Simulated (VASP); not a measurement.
The system is PPt.

```
CELL_PARAMETERS angstrom
3.11930 0.00000 0.00000
-1.55965 2.70139 0.00000
0.00000 0.00000 4.67725
ATOMIC_POSITIONS crystal
P 0.66667 0.33333 0.00000
Pt 0.00000 0.00000 0.50000
```

* Program: VASP 6.6.1
* Task: relaxation of cell and atoms
* Functional: PBE
* Potentials or basis: VASP PAW PBE potentials, release 64 (P, Pt)
* Cutoff: 500 eV
* k mesh: 6 × 6 × 4
* Occupations: gaussian, width 0.1 eV
* Spin: no spin polarisation

At the start: pressure -23.3 GPa; volume 19.71 Å³/atom.

Q: Where does the relaxation end?

A: Over 22 steps the energy falls by 641.9 meV/atom and the volume is 16.43 Å³/atom (-16.6 %); space group P-6m2 (No. 187, to 0.1 Å) before and after.

Step by step:
| step | energy change (eV) | largest force (eV/Å) | pressure (GPa) | volume (Å³) |
| --- | --- | --- | --- | --- |
| 1 | 0.0000 | 0.0000 | -23.30 | 39.41 |
| 2 | -0.2755 | 0.0000 | 49.07 | 25.20 |
| 3 | -0.8994 | 0.0000 | -0.93 | 30.38 |
| 4 | -0.9011 | 0.0000 | 0.27 | 30.16 |
| 5 | -0.9012 | 0.0000 | 1.24 | 29.99 |
| 6 | -0.9497 | 0.0000 | 2.36 | 29.98 |
| 7 | -0.9708 | 0.0000 | 4.20 | 29.93 |
| 8 | -1.0036 | 0.0000 | 8.16 | 29.75 |
| 9 | -1.0109 | 0.0000 | 18.72 | 28.98 |
| 10 | -1.0216 | 0.0000 | 18.13 | 29.07 |
| 11 | -1.0508 | 0.0000 | 16.58 | 29.33 |
| 12 | -1.1062 | 0.0000 | 15.34 | 29.82 |
| 13 | -1.2033 | 0.0000 | 11.49 | 30.70 |
| 14 | -1.2079 | 0.0000 | 7.26 | 32.01 |
| 15 | -1.2250 | 0.0000 | 7.53 | 31.74 |
| 16 | -1.2231 | 0.0000 | 7.39 | 31.79 |
| 17 | -1.2180 | 0.0000 | 7.23 | 31.90 |
| 18 | -1.2347 | 0.0000 | 5.73 | 32.08 |
| 19 | -1.2755 | 0.0000 | 2.05 | 32.57 |
| 20 | -1.2551 | 0.0000 | -3.71 | 33.39 |
| 21 | -1.2830 | 0.0000 | -0.58 | 32.93 |
| 22 | -1.2837 | 0.0000 | -0.06 | 32.86 |

Final structure:
```yaml
crystal:
  lattice:
    - [3.56966, 0.00000, 0.00000]
    - [-1.78483, 3.09142, 0.00000]
    - [0.00000, 0.00000, 2.97743]
  atoms:
    - { symbol: P, position: [0.66667, 0.33333, 0.00000] }
    - { symbol: Pt, position: [0.00000, 0.00000, 0.50000] }
```

Caveat: the k points lie up to 0.53 Å⁻¹ apart in the final cell, too coarse for converged energies and pressures of a metal; the volume moved by over 15 % at a fixed basis, so the end points are rough; an odd number of electrons without spin polarisation forces a metal; a magnetic or distorted state may lie lower.

Cost: the PBE cell relaxation behind this (2 atoms in its input) took 2.7 min of wall time on one MPI rank of Intel Xeon (Emerald Rapids). The command was `mpirun -np 1 vasp_std > vasp.out`. The host was shared, so the time is rough.
